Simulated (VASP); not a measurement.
# Al5Ga3As8 (P1) in VASP: notebook, part 2 of 2

VASP 6.6.1. The steps go on from the part before.

## (3) Single point, PBEsol

INCAR reads:

```
SYSTEM = Al5Ga3As8
ALGO     = Normal         ! electronic algorithm
EDIFF    = 1E-6           ! SCF threshold, eV
ENCUT    = 520            ! plane-wave cutoff, eV
GGA      = PS             ! functional
ISIF     = 2              ! what is computed and relaxed
ISMEAR   = -1             ! smearing method
ISYM     = 0            
LASPH    = .True.         ! aspherical terms in the spheres
LCHARG   = .True.         ! write CHGCAR
LELF     = .True.         ! ELF
LREAL    = Auto         
LVHAR    = .True.       
LWAVE    = .False.        ! write WAVECAR
NBANDS   = 226            ! bands
NELM     = 100            ! most SCF steps
PREC     = Accurate       ! precision mode
SIGMA    = 0.05           ! smearing width, eV
```

KPOINTS reads:

```
Automatic mesh
0
Gamma
  1 1 1
  0.25 0.25 0.25
```

POSCAR reads:

```
Al5Ga3As8
1.0
   11.3398366770      0.0000000000      0.0000000000
    0.0000000000     11.3398366770      0.0000000000
    0.0000000000      0.0000000000     11.3398366770
Al Ga As
20 12 32
Direct
    0.9996000000      0.9998860000      0.0002700000
    0.9999410000      0.4996580000      0.0005600000
    0.5003400000      0.9991670000      0.0001170000
    0.5000990000      0.0003200000      0.4993390000
    0.4995580000      0.4995070000      0.0001040000
    0.2496270000      0.2500350000      0.0000260000
    0.2502790000      0.7497400000      0.0007480000
    0.2501750000      0.7501190000      0.4998730000
    0.7497950000      0.2494020000      0.0000600000
    0.7497630000      0.7493420000      0.0002230000
    0.2495670000      0.0003280000      0.2497680000
    0.2503520000      0.0001220000      0.7500900000
    0.2503100000      0.4998210000      0.7498280000
    0.7500790000      0.9999970000      0.7494380000
    0.7502390000      0.4999160000      0.7495540000
    0.0000540000      0.2500130000      0.7496200000
    0.0004610000      0.7499800000      0.7500450000
    0.4996040000      0.2497440000      0.2495850000
    0.5004480000      0.2496390000      0.7495310000
    0.5001930000      0.7498370000      0.7496710000
    0.0006680000      0.0006940000      0.4998320000
    0.0003610000      0.5004470000      0.4997630000
    0.5013620000      0.5001180000      0.4992740000
    0.2505710000      0.2511200000      0.5000490000
    0.7506660000      0.2505900000      0.4995020000
    0.7509380000      0.7504450000      0.4997180000
    0.2504740000      0.5007520000      0.2505180000
    0.7508520000      0.9998580000      0.2503470000
    0.7503970000      0.5002420000      0.2505210000
    0.0001010000      0.2506170000      0.2504360000
    0.0000860000      0.7504620000      0.2506680000
    0.5011980000      0.7497120000      0.2501520000
    0.1244030000      0.1252720000      0.1249280000
    0.1258640000      0.1257360000      0.6248960000
    0.1246840000      0.6249980000      0.1255950000
    0.1256270000      0.6252080000      0.6251630000
    0.6251260000      0.1243260000      0.1252130000
    0.6256600000      0.1251360000      0.6241860000
    0.6248670000      0.6241880000      0.1250420000
    0.6258250000      0.6254640000      0.6246570000
    0.3743100000      0.3751490000      0.1251690000
    0.3760670000      0.3757960000      0.6247860000
    0.3753510000      0.8747290000      0.1258160000
    0.3755730000      0.8754820000      0.6250920000
    0.8745180000      0.3746540000      0.1251480000
    0.8755610000      0.3752700000      0.6244280000
    0.8748260000      0.8743760000      0.1250700000
    0.8760510000      0.8754510000      0.6248330000
    0.3745700000      0.1254430000      0.3749970000
    0.3754490000      0.1251740000      0.8753660000
    0.3758960000      0.6252840000      0.3751830000
    0.3753060000      0.6252130000      0.8751890000
    0.8754260000      0.1250880000      0.3749050000
    0.8751510000      0.1249240000      0.8746730000
    0.8752780000      0.6250460000      0.3749300000
    0.8754440000      0.6249830000      0.8751150000
    0.1252240000      0.3754830000      0.3749200000
    0.1250990000      0.3751550000      0.8748660000
    0.1252170000      0.8754050000      0.3751640000
    0.1254970000      0.8752500000      0.8756120000
    0.6251620000      0.3745750000      0.3742530000
    0.6251770000      0.3750500000      0.8749300000
    0.6257630000      0.8749960000      0.3749880000
    0.6255340000      0.8746930000      0.8748300000
```

Potentials or basis: VASP PAW PBE potentials, release 64 (Al, Ga_d, As).

On the command line:

```sh
$ cat potpaw_PBE.64/Al/POTCAR potpaw_PBE.64/Ga_d/POTCAR potpaw_PBE.64/As/POTCAR > POTCAR
$ mpirun -np 1 vasp_std > vasp.out
```

Wall time 60 min (1 thread of Oxide Virtual Turin-like, shared host); peak memory 1.6 GiB.

Results (log left out):

| Property | Result |
| --- | --- |
| Free energy | -310.2228 eV |
| Pressure | 0.2 GPa |
| Largest force | 0.056 eV/Å |
| Band gap on the k mesh | 1.82 eV |

Forces on the atoms (eV/Å):
```
Al  -0.001  0.004  0.006
Al   0.004  0.001  0.009
Al  -0.001  0.003  0.008
Al   0.011  0.017  0.010
Al   0.001 -0.001  0.004
Al  -0.003  0.006  0.005
Al   0.005  0.007  0.012
Al   0.022  0.020  0.025
Al   0.001 -0.004  0.000
Al   0.009 -0.005  0.011
Al   0.007  0.023  0.014
Al   0.010  0.015  0.008
Al   0.018  0.023  0.012
Al   0.022  0.008 -0.004
Al   0.023  0.014  0.006
Al   0.015  0.014 -0.003
Al   0.018  0.019  0.013
Al  -0.004  0.001  0.001
Al   0.020  0.015 -0.004
Al   0.013  0.015  0.004
Ga  -0.004  0.007  0.002
Ga   0.009 -0.003 -0.006
Ga   0.004  0.009  0.002
Ga  -0.013  0.008 -0.006
Ga   0.000 -0.003 -0.017
Ga   0.011 -0.006 -0.003
Ga  -0.018 -0.002  0.008
Ga  -0.007 -0.019 -0.011
Ga  -0.013 -0.020 -0.005
Ga  -0.014 -0.009 -0.005
Ga  -0.007 -0.012 -0.002
Ga  -0.002 -0.008  0.010
As   0.024 -0.008  0.004
As  -0.013 -0.020 -0.010
As   0.028  0.010 -0.004
As  -0.038 -0.029 -0.029
As   0.002  0.019 -0.001
As  -0.008  0.001  0.004
As   0.019  0.024  0.009
As  -0.022 -0.011 -0.016
As   0.031 -0.012 -0.010
As  -0.013 -0.027 -0.008
As   0.005  0.000 -0.022
As  -0.025 -0.035 -0.024
As   0.033  0.024  0.019
As  -0.014 -0.005  0.005
As   0.017  0.039  0.014
As  -0.022 -0.006 -0.008
As   0.015 -0.027 -0.006
As  -0.016 -0.018 -0.013
As  -0.003 -0.006 -0.010
As  -0.024 -0.026 -0.025
As  -0.002  0.019  0.023
As  -0.016 -0.005  0.011
As   0.005  0.017  0.014
As  -0.031 -0.013 -0.013
As   0.014 -0.002  0.023
As  -0.009 -0.016 -0.002
As  -0.022 -0.027 -0.015
As  -0.017 -0.014 -0.026
As   0.031  0.025  0.034
As  -0.013 -0.016 -0.003
As  -0.022  0.004 -0.009
As  -0.028  0.004 -0.011
```

Levels at points of the mesh, in eV from the valence-band top:
```tsv
k point	band 184	band 185	band 186	band 187	band 188	band 189	band 190	band 191	band 192	band 193
(0.25, 0.25, 0.25)	-0.41	-0.39	-0.38	-0.01	0.00	1.82	1.88	1.88	1.92	2.23
```

Caveat: the PAW data sets were made with another functional, which shifts forces and pressure a little; a shifted mesh leaves out Γ, where band edges can lie. A k mesh can miss the band edges.
